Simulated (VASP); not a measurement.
# TiSi2 (Cmcm) in VASP: single point with LDA

Aim: the single point of TiSi2 with LDA.

All numbers are computed with VASP 6.6.1; they aren't measurements. Logs are shortened: lines on timing, memory, paths and dates and some standing lists are left out, and cuts for length are marked.

### Step 1. The cell of the first run

It takes space group Cmcm (No. 63, orthorhombic). The conventional cell has a = 3.530 Å, b = 13.519 Å, c = 3.565 Å, α = 90.00°, β = 90.00°, γ = 90.00°. Ti (site symmetry m2m) has 10 Si at 2.58 to 2.81 Å and 6 Ti at 3.31 to 3.57 Å within 3.6 Å. Si (site symmetry m2m) has 6 Si at 2.39 to 3.14 Å and 6 Ti at 2.58 to 2.81 Å within 3.2 Å. Within 3.3 Å of Si (site symmetry m2m) lie 8 Si at 2.51 to 3.14 Å and 4 Ti at 2.66 Å.

### Step 2. Single point, LDA

The input, INCAR:

```
SYSTEM = TiSi2
PREC     = Accurate       ! precision mode
ENCUT    = 500            ! plane-wave cutoff, eV
EDIFF    = 1E-6           ! SCF threshold, eV
ISMEAR   = 0              ! smearing method
SIGMA    = 0.1            ! smearing width, eV
LREAL    = .FALSE.        ! projectors in reciprocal space
LASPH    = .TRUE.         ! aspherical terms in the spheres
NELM     = 120            ! most SCF steps
ALGO     = Normal         ! electronic algorithm
ISIF     = 2              ! what is computed and relaxed
LWAVE    = .FALSE.        ! write WAVECAR
LCHARG   = .TRUE.         ! write CHGCAR
LELF     = .TRUE.         ! ELF
LVHAR    = .TRUE.       
NBANDS   = 29             ! bands
GGA_COMPAT= .FALSE.
```

The input, KPOINTS:

```
regular mesh
0
G
  10 10 10
  0 0 0
```

The input, POSCAR:

```
TiSi2
1.0
    1.7651050200     -6.7592815400      0.0000000000
    1.7651050200      6.7592815400      0.0000000000
    0.0000000000      0.0000000000      3.5651739700
Ti Si
2 4
Direct
    0.8966546288      0.1033453712      0.7500000000
    0.1033453712      0.8966546288      0.2500000000
    0.5588388352      0.4411611648      0.7500000000
    0.4411611648      0.5588388352      0.2500000000
    0.2498118068      0.7501881932      0.7500000000
    0.7501881932      0.2498118068      0.2500000000
```

Potentials or basis: VASP PAW LDA potentials, release 64 (Ti_sv, Si).

Command:

```sh
cat potpaw_LDA.64/Ti_sv/POTCAR potpaw_LDA.64/Si/POTCAR > POTCAR
mpirun -np 1 vasp_std > vasp.out
```

OUTCAR:

```text
SYSTEM = TiSi2
   PREC = Accurate
   ENCUT = 500
   EDIFF = 1E-6
   ISMEAR = 0
   LREAL = .FALSE.
   LASPH = .TRUE.
   NELM = 120
   ISIF = 2

 ion  position               nearest neighbor table
   1  0.897  0.103  0.750-   4 2.58   4 2.58   4 2.58   4 2.58   5 2.66   5 2.66   6 2.66   6 2.66
                             3 2.81   3 2.81
   2  0.103  0.897  0.250-   3 2.58   3 2.58   3 2.58   3 2.58   6 2.66   6 2.66   5 2.66   5 2.66
                             4 2.81   4 2.81
   3  0.559  0.441  0.750-   4 2.39   4 2.39   2 2.58   2 2.58   2 2.58   2 2.58   1 2.81   1 2.81
                             5 3.13   5 3.13   6 3.14   6 3.14
   4  0.441  0.559  0.250-   3 2.39   3 2.39   1 2.58   1 2.58   1 2.58   1 2.58   2 2.81   2 2.81
                             6 3.13   6 3.13   5 3.14   5 3.14
   5  0.250  0.750  0.750-   6 2.51   6 2.51   6 2.51   6 2.51   1 2.66   1 2.66   2 2.66   2 2.66
                             3 3.13   3 3.13   4 3.14   4 3.14
   6  0.750  0.250  0.250-   5 2.51   5 2.51   5 2.51   5 2.51   2 2.66   2 2.66   1 2.66   1 2.66
                             4 3.13   4 3.13   3 3.14   3 3.14

  LATTYP: Found a base centered orthorhombic cell.
 ALAT       =     3.5302100400
 B/A-ratio  =     3.8293934148
 C/A-ratio  =     1.0099042067

  Lattice vectors:

 A1 = (   1.7651050200,  -6.7592815400,   0.0000000000)
 A2 = (   1.7651050200,   6.7592815400,   0.0000000000)
 A3 = (   0.0000000000,   0.0000000000,   3.5651739700)

Analysis of symmetry for initial positions (statically):
=====================================================================
 Subroutine PRICEL returns:
 Original cell was already a primitive cell.

 Routine SETGRP: Setting up the symmetry group for a
 base centered orthorhombic supercell.

 Subroutine GETGRP returns: Found  8 space group operations
 (whereof  4 operations were pure point group operations)
 out of a pool of  8 trial point group operations.

The static configuration has the point symmetry C_2h.
 The point group associated with its full space group is D_2h.

Analysis of symmetry for dynamics (positions and initial velocities):
=====================================================================
 Subroutine PRICEL returns:
 Original cell was already a primitive cell.

 Routine SETGRP: Setting up the symmetry group for a
 base centered orthorhombic supercell.

 Subroutine GETGRP returns: Found  8 space group operations
 (whereof  4 operations were pure point group operations)
[... 114 lines left out ...]
   NSW    =      0    number of steps for IOM
   IBRION =     -1    ionic relax: 0-MD 1-quasi-New 2-CG
   NFREE  =      0    steps in history (QN), initial steepest desc. (CG)
   ISIF   =      2    stress and relaxation
   ISYM   =      2    0-nonsym 1-usesym 2-fastsym
   POTIM  = 0.5000    time-step for ionic-motion
   TEBEG  =    0.0;   TEEND  =   0.0 temperature during run
   PSTRESS=    0.0 pullay stress
   NELECT =      40.0000    total number of electrons
   NUPDOWN=      -1.0000    fix difference up-down
   EMIN   =  10.00;   EMAX   =-10.00  energy-range for DOS
   EFERMI =   0.00;   METHOD = LEGACY
   ISMEAR =     0;   SIGMA  =   0.10  broadening in eV -4-tet -1-fermi 0-gaus
   EFERMI_NEDOS =   21; number of points for ismear=-14 and -15
   IALGO  =     38    algorithm
   IMIX   =      4    mixing-type and parameters
     AMIX     =   0.40;   BMIX     =  1.00
     AMIX_MAG =   1.60;   BMIX_MAG =  1.00
  volume/ion in A,a.u.               =      14.18        95.68
  Fermi-wavevector in a.u.,A,eV,Ry     =   1.273017  2.405653 22.049227  1.620572
  Thomas-Fermi vector in A             =   2.405864
   LORBIT       =      0    0 simple, 1 ext, 2 COOP (PROOUT), +10 PAW based schemes
   GGA     = CA    functional components
   LHFCALC =     F    Hartree Fock is set to
   AEXX    =    0.0000 exact exchange contribution
   IVDW    =     0    specifies the selected vdW correction
   LEPSILON=     F    determine dielectric tensor
   LRPA    =     F    only Hartree local field effects (RPA)
 non-spin polarized calculation
 Gauss-broadening in eV      SIGMA  =   0.10
  energy-cutoff  :      500.00
  volume of cell :       85.07
 maximum number of plane-waves:      2187
 NGX is ok and might be reduce to    54

 number of electron      40.0000005 magnetization

 Free energy of the ion-electron system (eV)
  ---------------------------------------------------
  ext. energy  EPLUGINS =         0.00000000
  ---------------------------------------------------
  free energy    TOTEN  =       -44.95667170 eV

  energy without entropy =      -44.94939054  energy(sigma->0) =      -44.95303112

 E-fermi :  10.4085     XC(G=0): -11.7990

 val. band max:       10.4002980391   @ k =   0.5000   0.2000   0.0000
 cond. band min:      10.4160978254   @ k =  -0.1000   0.1000   0.3000
 fundamental gap:      0.0157997863
 Fermi energy:        10.4085264913

 k-point     1 :       0.0000    0.0000    0.0000
  band No.  band energies     occupation
      1     -45.6892      2.00000
      2     -45.6794      2.00000
      3     -22.4296      2.00000
      4     -22.3908      2.00000
      5     -22.3825      2.00000
      6     -22.3777      2.00000
[... 757 lines left out ...]
     28      13.7051      0.00000
     29      13.7776      0.00000

 [... further k-points ...]

------------------------ aborting loop because EDIFF is reached ----------------------------------------

  FORCE on cell =-STRESS in cart. coord.  units (eV):
  Direction    XX          YY          ZZ          XY          YZ          ZX
  --------------------------------------------------------------------------------------
  -------------------------------------------------------------------------------------
  Total       -2.8866125     -2.7181184     -2.7766569      0.0000000      0.0000000      0.0000000
  in kB      -54.3647339    -51.1914167    -52.2938960      0.0000000      0.0000000      0.0000000
  external PRESSURE =     -52.6166822 kB  Pullay stress =       0.0000000 kB

 VOLUME and BASIS-vectors are now :
 -----------------------------------------------------------------------------
  energy-cutoff  :      500.00
  volume of cell :       85.07
      direct lattice vectors                 reciprocal lattice vectors
     1.765105020 -6.759281540  0.000000000     0.283269264 -0.073972359  0.000000000
     1.765105020  6.759281540  0.000000000     0.283269264  0.073972359  0.000000000
     0.000000000  0.000000000  3.565173970     0.000000000  0.000000000  0.280491221

 POSITION                                       TOTAL-FORCE (eV/Angst)
 -----------------------------------------------------------------------------------
      1.76511     -5.36220      2.67388         0.000000     -0.003019      0.000000
      1.76511      5.36220      0.89129         0.000000      0.003019     -0.000000
      1.76511     -0.79542      2.67388         0.000000      0.004491     -0.000000
      1.76511      0.79542      0.89129         0.000000     -0.004491      0.000000
      1.76511      3.38218      2.67388         0.000000     -0.000763     -0.000000
      1.76511     -3.38218      0.89129         0.000000      0.000763     -0.000000
 -----------------------------------------------------------------------------------
    total drift:                               -0.000000      0.000000     -0.000000

  FREE ENERGIE OF THE ION-ELECTRON SYSTEM (eV)
  ---------------------------------------------------
  free  energy   TOTEN  =       -44.9566716980 eV

  energy  without entropy=      -44.9493905371  energy(sigma->0) =      -44.95303112
```

OSZICAR:

```text
N       E                     dE             d eps       ncg     rms          rms(c)
DAV:   1     0.376900367521E+03    0.37690E+03   -0.18512E+04 10812   0.142E+03
DAV:   2    -0.374785708918E+01   -0.38065E+03   -0.37014E+03 10898   0.419E+02
DAV:   3    -0.452853017570E+02   -0.41537E+02   -0.40706E+02 17821   0.116E+02
DAV:   4    -0.486483773113E+02   -0.33631E+01   -0.33391E+01 15457   0.294E+01
DAV:   5    -0.488324397437E+02   -0.18406E+00   -0.18399E+00 16164   0.594E+00    0.186E+01
DAV:   6    -0.459023146023E+02    0.29301E+01   -0.38831E+01 15103   0.418E+01    0.792E+00
DAV:   7    -0.450856707593E+02    0.81664E+00   -0.98401E+00 14665   0.227E+01    0.574E+00
DAV:   8    -0.449602326710E+02    0.12544E+00   -0.92119E-01 14397   0.681E+00    0.904E-01
DAV:   9    -0.449564729089E+02    0.37598E-02   -0.71355E-02 15452   0.191E+00    0.637E-01
DAV:  10    -0.449567574340E+02   -0.28453E-03   -0.99515E-03 15254   0.760E-01    0.232E-01
DAV:  11    -0.449566936858E+02    0.63748E-04   -0.20228E-03 15210   0.324E-01    0.422E-02
DAV:  12    -0.449566715184E+02    0.22167E-04   -0.17484E-04 14221   0.964E-02    0.979E-03
DAV:  13    -0.449566717910E+02   -0.27264E-06   -0.10066E-05 13686   0.184E-02    0.385E-03
DAV:  14    -0.449566716980E+02    0.93024E-07   -0.44098E-06 11992   0.161E-02
   1 F= -.44956672E+02 E0= -.44953031E+02  d E =-.728116E-02
```

stdout:

```text
POSCAR found type information on POSCAR TiSi
 POSCAR found :  2 types and       6 ions
 scaLAPACK will be used
 LDA part: xc-table for (Slater(with rela. corr.)+CA(PZ))
 , standard interpolation
 POSCAR, INCAR and KPOINTS ok, starting setup
 FFT: planning ... GRIDC
 FFT: planning ... GRID_SOFT
 FFT: planning ... GRID
 WAVECAR not read
 entering main loop
```

It took 13 min on 1 thread of Oxide Virtual Turin-like, shared host; peak memory 0.43 GiB.

Results:

| Quantity | Value |
| --- | --- |
| Free energy | -44.9567 eV |
| Pressure | -5.3 GPa |
| Largest force | 0.004 eV/Å |
| Band gap on the k mesh | zero (bands 20 and 21 overlap by 1.01 eV) |

Forces on the atoms (eV/Å):
```
Ti   0.000 -0.003  0.000
Ti   0.000  0.003  0.000
Si   0.000  0.004  0.000
Si   0.000 -0.004  0.000
Si   0.000 -0.001  0.000
Si   0.000  0.001  0.000
```

Stress tensor (GPa, compression positive):
```
-5.44  0.00  0.00
 0.00 -5.12  0.00
 0.00  0.00 -5.23
```

Caveat: the cell stands under tension.
